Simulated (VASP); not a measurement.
A run of VASP 6.6.1 is set up as follows.

INCAR

```
PREC = Accurate
ENCUT = 400
EDIFF = 1E-6
ISMEAR = 0
SIGMA = 0.02
LREAL = F
LASPH = T
NELM = 200
ALGO = Normal
ISIF = 2
LWAVE = F
LCHARG = F
ISPIN = 2
MAGMOM = 0.06 0 0.06 0.05 0 0 0 0 0 0 0 0 0
LORBIT = 11
LMAXMIX = 4
GGA = PE
IVDW = 12
NBANDS = 70
GGA_COMPAT = F
NELMDL = -8
```

Contents of KPOINTS:

```
Automatic mesh
0
Gamma
  2 2 1
```

POSCAR

```
Zr4AgS8
1.0
    7.3600000000      0.0000000000      0.0000000000
   -3.6800000000      6.3739470000      0.0000000000
    0.0000000000      0.0000000000     13.9000000000
Zr S Ag
4 8 1
Direct
    0.0188162642      0.0124064414      0.1802602158
    0.0171424268      0.5053435493      0.1802205755
    0.5209933103      0.0127108054      0.1811650360
    0.5136247794      0.4995520044      0.1805507914
    0.3492962596      0.1716398018      0.2882955396
    0.1849149784      0.3435449024      0.0758376978
    0.3668157176      0.6780947504      0.2907106475
    0.1848722915      0.8421739308      0.0791271223
    0.8532462179      0.1781378163      0.2880226619
    0.6869623017      0.3432311251      0.0759299281
    0.8392376708      0.6783484394      0.2889859712
    0.6829111873      0.8397740050      0.0792663309
    0.1012820466      0.6741217020      0.3922028058
```

Potentials or basis: VASP PAW PBE potentials, release 64 (Zr_sv, S, Ag).

The run is started by

```sh
$ cat potpaw_PBE.64/Zr_sv/POTCAR potpaw_PBE.64/S/POTCAR potpaw_PBE.64/Ag/POTCAR > POTCAR
$ mpirun -np 1 vasp_std > vasp.out
```

Problem. What does it give for the net moment?

Solution. 0.50 μB per cell.

Problem. Estimate the dispersion energy per atom.

Solution. -0.255 eV.

Problem. Predict the largest force.

Solution. 0.140 eV/Å.

Problem. Estimate the site moments.

Solution. Zr +0.05, +0.08, +0.06 (each value once); S +0.00, -0.00, +0.01 (each value once); Ag +0.01 μB.

Forces on the atoms (eV/Å):
```
Zr   0.001 -0.013  0.024
Zr  -0.027  0.027  0.042
Zr   0.008 -0.010  0.011
Zr   0.008 -0.008 -0.029
S   -0.005  0.003  0.001
S   -0.045  0.014 -0.068
S    0.033  0.008 -0.036
S    0.018 -0.003 -0.004
S    0.000  0.033  0.004
S    0.008  0.010 -0.049
S    0.064  0.008  0.124
S    0.007  0.000 -0.025
Ag  -0.070 -0.070  0.005
```

Caveat: the k points lie up to 0.49 Å⁻¹ apart; there is no dipole correction, which matters where the two faces differ.

Cost: the PBE+D3(BJ) single point behind this (13 atoms in its input) took 13 min of wall time on one MPI rank of Intel Xeon 8259CL. The host was shared with other jobs, which can slow a run.
